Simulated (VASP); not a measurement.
Runs of VASP 6.6.1 on Si. The structure is that of space group P6_3/mmc (No. 194), or close to it. The cells are those of the table. This isn't the form of Si at room conditions, which is diamond.

```csv
cell,gap on the mesh (eV),pressure (GPa),largest force (eV/Å)
"a = 3.831, b = 3.831, c = 6.333 Å, angles 90.0, 90.0, 120.0°, 4 atoms",0.48,(a),0.01
"a = 3.762, b = 3.762, c = 6.218 Å, angles 90.0, 90.0, 120.0°, 4 atoms",0.36,(b),0.02
"a = 3.931, b = 3.931, c = 6.497 Å, angles 90.0, 90.0, 120.0°, 4 atoms",0.63,-4.8,0.03
"a = 3.865, b = 3.865, c = 6.388 Å, angles 90.0, 90.0, 120.0°, 4 atoms",0.53,(c),0.02
"a = 3.898, b = 3.898, c = 6.443 Å, angles 90.0, 90.0, 120.0°, 4 atoms",0.58,-3.0,0.03
"a = 3.797, b = 3.797, c = 6.276 Å, angles 90.0, 90.0, 120.0°, 4 atoms",0.42,4.1,-
"a = 3.726, b = 3.726, c = 6.159 Å, angles 90.0, 90.0, 120.0°, 4 atoms",0.29,10.7,0.03
```

Alike in all rows: task single point; level PBE; potentials or basis VASP PAW PBE potentials, release 64 (Si); no spin polarisation; k mesh 7 × 7 × 4; cutoff (eV) 500; smearing fermi-dirac 0.1 eV.

**Question.** Fill in the values left out.

**Answer.** (a) 1.4; (b) 7.2; (c) -1.0.

Caveats: the cell stands under pressure (at least some runs); the cell stands under tension (at least some runs).

A k mesh can miss the band edges.

Cost: 7 timed runs behind this (PBE single point; inputs of 4 atoms) took 23 to 26 s of wall time each (median 26 s), on one MPI rank of AMD EPYC 7R13 (Zen 3). Launch command: `mpirun -np 1 vasp_std > vasp.out`. The hosts were shared with other jobs.
